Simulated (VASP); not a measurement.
# Zn2CdN2 (P3m1) in VASP: single point with PBE

Aim: the single point of Zn2CdN2 with PBE.

All numbers are computed with VASP 6.6.1; they aren't measurements. Logs are shortened: lines on timing, memory, paths and dates and some standing lists are left out, and cuts for length are marked.

**1. The cell of the first run**

Symmetry: P3m1, No. 156, trigonal system. The conventional cell has a = 3.011 Å, b = 3.011 Å, c = 9.531 Å, α = 90.00°, β = 90.00°, γ = 120.00°. Zn (site symmetry 3m) has 3 N at 2.53 Å and 9 Zn at 2.66 to 3.01 Å within 3.3 Å. Within 3.5 Å of Zn (site symmetry 3m) lie 9 Zn at 2.66 to 3.01 Å and 3 Cd at 2.85 Å. Cd (site symmetry 3m) has 3 Zn at 2.85 Å and 6 N at 2.87 to 3.84 Å and 6 Cd at 3.01 Å within 3.9 Å. Within 1.5 Å of N (site symmetry 3m) lie 1 N at 1.14 Å. N (site symmetry 3m) has 1 N at 1.14 Å within 1.5 Å.

The cell was generated, and may not be a known phase.

**2. Single point, PBE**

File INCAR:

```
  ALGO = Normal
  EDIFF = 1E-6
  ENCUT = 600
  GGA = PE
  GGA_COMPAT = False
  ISIF = 2
  ISMEAR = 0
  LASPH = True
  LCHARG = False
  LREAL = False
  LWAVE = False
  NBANDS = 31
  NELM = 120
  PREC = Accurate
  SIGMA = 0.1
```

File KPOINTS:

```
k-points
0
Gamma
  6 6 2
```

File POSCAR:

```
Zn2CdN2
1.0
    3.0111224679      0.0000000000      0.0000000000
   -1.5055612339      2.6077085511      0.0000000000
    0.0000000000      0.0000000000      9.5310571183
Zn Cd N
2 1 2
Direct
    0.6666666667      0.3333333333      0.5815458493
    0.3333333333      0.6666666667      0.3698909346
    0.6666666667      0.3333333333      0.1328998433
    0.3333333333      0.6666666667      0.8937659553
    0.3333333333      0.6666666667      0.7738648774
```

Potentials or basis: VASP PAW PBE potentials, release 64 (Zn, Cd, N).

Started as:

```console
$ cat potpaw_PBE.64/Zn/POTCAR potpaw_PBE.64/Cd/POTCAR potpaw_PBE.64/N/POTCAR > POTCAR
$ mpirun -np 1 vasp_std > vasp.out
```

OUTCAR:

```text
EDIFF = 1E-6
   ENCUT = 600
   GGA = PE
   ISIF = 2
   ISMEAR = 0
   LASPH = True
   LREAL = False
   NELM = 120
   PREC = Accurate

 ion  position               nearest neighbor table
   1  0.667  0.333  0.582-   2 2.66   2 2.66   2 2.66
   2  0.333  0.667  0.370-   1 2.66   1 2.66   1 2.66   3 2.85   3 2.85   3 2.85
   3  0.667  0.333  0.133-   2 2.85   2 2.85   2 2.85
   4  0.333  0.667  0.894-   5 1.14
   5  0.333  0.667  0.774-   4 1.14

  LATTYP: Found a hexagonal cell.
 ALAT       =     3.0111224679
 C/A-ratio  =     3.1652837837

  Lattice vectors:

 A1 = (   3.0111224679,   0.0000000000,   0.0000000000)
 A2 = (  -1.5055612339,   2.6077085511,   0.0000000000)
 A3 = (   0.0000000000,   0.0000000000,   9.5310571183)

Analysis of symmetry for initial positions (statically):
=====================================================================
 Subroutine PRICEL returns:
 Original cell was already a primitive cell.

 Routine SETGRP: Setting up the symmetry group for a
 hexagonal supercell.

 Subroutine GETGRP returns: Found  6 space group operations
 (whereof  6 operations were pure point group operations)
 out of a pool of 24 trial point group operations.

The static configuration has the point symmetry C_3v.

Analysis of symmetry for dynamics (positions and initial velocities):
=====================================================================
 Subroutine PRICEL returns:
 Original cell was already a primitive cell.

 Routine SETGRP: Setting up the symmetry group for a
 hexagonal supercell.

 Subroutine GETGRP returns: Found  6 space group operations
 (whereof  6 operations were pure point group operations)
 out of a pool of 24 trial point group operations.

The dynamic configuration has the point symmetry C_3v.

 Subroutine INISYM returns: Found  6 space group operations
 (whereof  6 operations are pure point group operations),
 and found     1 'primitive' translations

----------------------------------------------------------------------------------------

                                     Primitive cell

  volume of cell :      74.8391

  direct lattice vectors                    reciprocal lattice vectors
     3.011122468  0.000000000  0.000000000     0.332102068  0.191739219  0.000000000
    -1.505561234  2.607708551  0.000000000     0.000000000  0.383478437  0.000000000
     0.000000000  0.000000000  9.531057118     0.000000000  0.000000000  0.104920156

  length of vectors
     3.011122468  3.011122468  9.531057118     0.383478437  0.383478437  0.104920156

  position of ions in fractional coordinates (direct lattice)
     0.666666667  0.333333333  0.581545849
     0.333333333  0.666666667  0.369890935
     0.666666667  0.333333333  0.132899843
     0.333333333  0.666666667  0.893765955
     0.333333333  0.666666667  0.773864877

  ion indices of the primitive-cell ions
   primitive index   ion index
                 1           1
                 2           2
                 3           3
                 4           4
                 5           5

----------------------------------------------------------------------------------------

 KPOINTS: k-points

Automatic generation of k-mesh.
 Grid dimensions read from file:
 generate k-points for:    6    6    2

 Generating k-lattice:

  Cartesian coordinates                     Fractional coordinates (reciprocal lattice)
     0.055350345  0.031956536  0.000000000     0.166666667  0.000000000  0.000000000
     0.000000000  0.063913073  0.000000000     0.000000000  0.166666667  0.000000000
     0.000000000  0.000000000  0.052460078     0.000000000  0.000000000  0.500000000

  Length of vectors
     0.063913073  0.063913073  0.052460078

  Shift w.r.t. Gamma in fractional coordinates (k-lattice)
     0.000000000  0.000000000  0.000000000

 Subroutine IBZKPT returns following result:
 ===========================================

 Found     14 irreducible k-points:

 Following reciprocal coordinates:
            Coordinates               Weight
  0.000000  0.000000  0.000000      1.000000
  0.166667  0.000000  0.000000      6.000000
  0.333333  0.000000  0.000000      6.000000
  0.500000  0.000000  0.000000      3.000000
  0.166667  0.166667  0.000000      6.000000
  0.333333  0.166667  0.000000     12.000000
  0.333333  0.333333  0.000000      2.000000
  0.000000  0.000000  0.500000      1.000000
  0.166667  0.000000  0.500000      6.000000
  0.333333  0.000000  0.500000      6.000000
  0.500000  0.000000  0.500000      3.000000
  0.166667  0.166667  0.500000      6.000000
  0.333333  0.166667  0.500000     12.000000
  0.333333  0.333333  0.500000      2.000000
   k-points           NKPTS =     14   k-points in BZ     NKDIM =     14   number of bands    NBANDS=     31
   number of dos      NEDOS =    301   number of ions     NIONS =      5
   total plane-waves  NPLWV =  46080
   dimension x,y,z NGX =    24 NGY =   24 NGZ =   80
   dimension x,y,z NGXF=    48 NGYF=   48 NGZF=  160
   ions per type =               2   1   2
   NGX,Y,Z   is equivalent  to a cutoff of  13.25, 13.25, 13.95 a.u.
   NGXF,Y,Z  is equivalent  to a cutoff of  26.50, 26.50, 27.91 a.u.
 SYSTEM =  unknown system
   PREC   = accura    normal or accurate (medium, high low for compatibility)
   ISTART =      0    job   : 0-new  1-cont  2-samecut
   ICHARG =      2    charge: 1-file 2-atom 10-const
   ISPIN  =      1    spin polarized calculation?
   LNONCOLLINEAR =      F non collinear calculations
   LSORBIT =      F    spin-orbit coupling
   LASPH  =      T    aspherical Exc in radial PAW
   ENCUT  =  600.0 eV  44.10 Ry    6.64 a.u.   6.01  6.01 19.04*2*pi/ulx,y,z
   NELM   =    120;   NELMIN=  2; NELMDL= -5     # of ELM steps
   EDIFF  = 0.1E-05   stopping-criterion for ELM
   LREAL  =      F    real-space projection
   EDIFFG = 0.1E-04   stopping-criterion for IOM
   NSW    =      0    number of steps for IOM
   IBRION =     -1    ionic relax: 0-MD 1-quasi-New 2-CG
   NFREE  =      0    steps in history (QN), initial steepest desc. (CG)
   ISIF   =      2    stress and relaxation
   ISYM   =      2    0-nonsym 1-usesym 2-fastsym
   POTIM  = 0.5000    time-step for ionic-motion
   TEBEG  =    0.0;   TEEND  =   0.0 temperature during run
   PSTRESS=    0.0 pullay stress
   NELECT =      46.0000    total number of electrons
   NUPDOWN=      -1.0000    fix difference up-down
   EMIN   =  10.00;   EMAX   =-10.00  energy-range for DOS
   EFERMI =   0.00;   METHOD = LEGACY
   ISMEAR =     0;   SIGMA  =   0.10  broadening in eV -4-tet -1-fermi 0-gaus
   EFERMI_NEDOS =   21; number of points for ismear=-14 and -15
   IALGO  =     38    algorithm
   IMIX   =      4    mixing-type and parameters
     AMIX     =   0.40;   BMIX     =  1.00
     AMIX_MAG =   1.60;   BMIX_MAG =  1.00
  volume/ion in A,a.u.               =      14.97       101.01
  Fermi-wavevector in a.u.,A,eV,Ry     =   1.391932  2.630370 26.360932  1.937474
  Thomas-Fermi vector in A             =   2.515723
   LORBIT       =      0    0 simple, 1 ext, 2 COOP (PROOUT), +10 PAW based schemes
   GGA     = PE    functional components
   LHFCALC =     F    Hartree Fock is set to
   AEXX    =    0.0000 exact exchange contribution
   IVDW    =     0    specifies the selected vdW correction
   LEPSILON=     F    determine dielectric tensor
   LRPA    =     F    only Hartree local field effects (RPA)
 non-spin polarized calculation
 Gauss-broadening in eV      SIGMA  =   0.10
  energy-cutoff  :      600.00
  volume of cell :       74.84
 maximum number of plane-waves:      2550
   NGX = 13   NGY = 13   NGZ = 39

 number of electron      45.9999988 magnetization

 Free energy of the ion-electron system (eV)
  ---------------------------------------------------
  ext. energy  EPLUGINS =         0.00000000
  ---------------------------------------------------
  free energy    TOTEN  =       -17.91833414 eV

  energy without entropy =      -17.90574277  energy(sigma->0) =      -17.91203845

 E-fermi :   2.9631     XC(G=0): -10.7957

 val. band max:        2.7373225906   @ k =   0.3333   0.1667   0.0000
 cond. band min:       3.0215651159   @ k =   0.3333   0.1667   0.5000
 fundamental gap:      0.2842425253
 Fermi energy:         2.9631202814

 k-point     1 :       0.0000    0.0000    0.0000
  band No.  band energies     occupation
      1     -20.4810      2.00000
      2      -8.3486      2.00000
      3      -6.8192      2.00000
      4      -6.5419      2.00000
      5      -6.3318      2.00000
      6      -6.3318      2.00000
[... 23 lines left out ...]
     30      15.0632      0.00000
     31      15.2271      0.00000

 k-point     2 :       0.1667    0.0000    0.0000
  band No.  band energies     occupation
      1     -20.3792      2.00000
      2      -8.0706      2.00000
      3      -6.6439      2.00000
      4      -6.4071      2.00000
      5      -6.1064      2.00000
      6      -6.0874      2.00000
[... 23 lines left out ...]
     30      12.8443      0.00000
     31      12.9105      0.00000

 k-point     3 :       0.3333    0.0000    0.0000
  band No.  band energies     occupation
      1     -20.1667      2.00000
      2      -7.5003      2.00000
      3      -6.8434      2.00000
      4      -6.4083      2.00000
      5      -6.1238      2.00000
      6      -5.8909      2.00000
[... 23 lines left out ...]
     30      10.7651      0.00000
     31      11.6778      0.00000

 k-point     4 :       0.5000    0.0000    0.0000
  band No.  band energies     occupation
      1     -20.0556      2.00000
      2      -7.2668      2.00000
      3      -6.9629      2.00000
      4      -6.4616      2.00000
      5      -6.0119      2.00000
      6      -5.9331      2.00000
[... 295 lines left out ...]
     30      10.8002      0.00000
     31      12.0074      0.00000

 k-point    13 :       0.3333    0.1667    0.5000
  band No.  band energies     occupation
      1     -20.0568      2.00000
      2      -7.2186      2.00000
      3      -6.6922      2.00000
      4      -6.4239      2.00000
      5      -6.0639      2.00000
      6      -6.0296      2.00000
[... 23 lines left out ...]
     30       9.0920      0.00000
     31       9.4277      0.00000

 k-point    14 :       0.3333    0.3333    0.5000
  band No.  band energies     occupation
      1     -20.0015      2.00000
      2      -7.0590      2.00000
      3      -6.3615      2.00000
      4      -6.3611      2.00000
      5      -6.1342      2.00000
      6      -6.0455      2.00000
[... 23 lines left out ...]
     30       8.5146      0.00000
     31       8.7446      0.00000

------------------------ aborting loop because EDIFF is reached ----------------------------------------

  FORCE on cell =-STRESS in cart. coord.  units (eV):
  Direction    XX          YY          ZZ          XY          YZ          ZX
  --------------------------------------------------------------------------------------
  -------------------------------------------------------------------------------------
  Total        1.6792056      1.6792056      3.5662417      0.0000000      0.0000000      0.0000000
  in kB       35.9489262     35.9489262     76.3471472      0.0000000      0.0000000      0.0000000
  external PRESSURE =      49.4149999 kB  Pullay stress =       0.0000000 kB

 VOLUME and BASIS-vectors are now :
 -----------------------------------------------------------------------------
  energy-cutoff  :      600.00
  volume of cell :       74.84
      direct lattice vectors                 reciprocal lattice vectors
     3.011122468  0.000000000  0.000000000     0.332102068  0.191739219  0.000000000
    -1.505561234  2.607708551  0.000000000     0.000000000  0.383478437  0.000000000
     0.000000000  0.000000000  9.531057118     0.000000000  0.000000000  0.104920156

 POSITION                                       TOTAL-FORCE (eV/Angst)
 -----------------------------------------------------------------------------------
      1.50556      0.86924      5.54275        -0.000000      0.000000     -0.189251
     -0.00000      1.73847      3.52545        -0.000000      0.000000      0.528110
      1.50556      0.86924      1.26668         0.000000     -0.000000      0.003758
     -0.00000      1.73847      8.51853        -0.000000     -0.000000      0.558717
     -0.00000      1.73847      7.37575         0.000000     -0.000000     -0.901335
 -----------------------------------------------------------------------------------
    total drift:                                0.000000     -0.000000      0.000648

  FREE ENERGIE OF THE ION-ELECTRON SYSTEM (eV)
  ---------------------------------------------------
  free  energy   TOTEN  =       -17.9183341403 eV

  energy  without entropy=      -17.9057427676  energy(sigma->0) =      -17.91203845
```

Run time: 37 s. Hardware: 1 thread of Intel Xeon 8481C, shared host; peak memory 0.22 GiB.

Results:

| Item | Value |
| --- | --- |
| Free energy | -17.9183 eV |
| Pressure | 4.9 GPa |
| Largest force | 0.901 eV/Å |
| Band gap on the k mesh | zero (bands 23 and 24 overlap by 0.89 eV) |

Forces in eV/Å, atoms in the order of the input:
```
Zn   0.000  0.000 -0.189
Zn   0.000  0.000  0.528
Cd   0.000  0.000  0.004
N    0.000  0.000  0.559
N    0.000  0.000 -0.901
```

Stress tensor (GPa, compression positive):
```
3.59 0.00 0.00
0.00 3.59 0.00
0.00 0.00 7.63
```

Levels at points of the mesh, in eV from the Fermi level:
| k point | band 20 | band 21 | band 22 | band 23 | band 24 | band 25 | band 26 | band 27 |
| --- | --- | --- | --- | --- | --- | --- | --- | --- |
| (0.00, 0.00, 0.00) | -5.97 | -5.70 | -5.70 | -0.90 | 2.02 | 3.04 | 3.04 | 6.72 |
| (0.50, 0.00, 0.00) | -6.06 | -2.91 | -2.35 | -1.66 | -0.73 | 1.61 | 2.38 | 2.55 |
| (0.00, 0.00, 0.50) | -5.70 | -5.70 | -5.22 | -1.63 | 2.71 | 3.04 | 3.04 | 7.10 |
| (0.50, 0.00, 0.50) | -6.02 | -3.00 | -2.62 | -0.85 | -0.56 | 0.20 | 2.37 | 3.31 |

Caveat: the k points lie up to 0.40 Å⁻¹ apart, too coarse for converged energies and pressures of a metal; the standard files for N, O and F lose accuracy on very short bonds.

The gap in the log of VASP goes by the Fermi energy; the results here count the filled bands.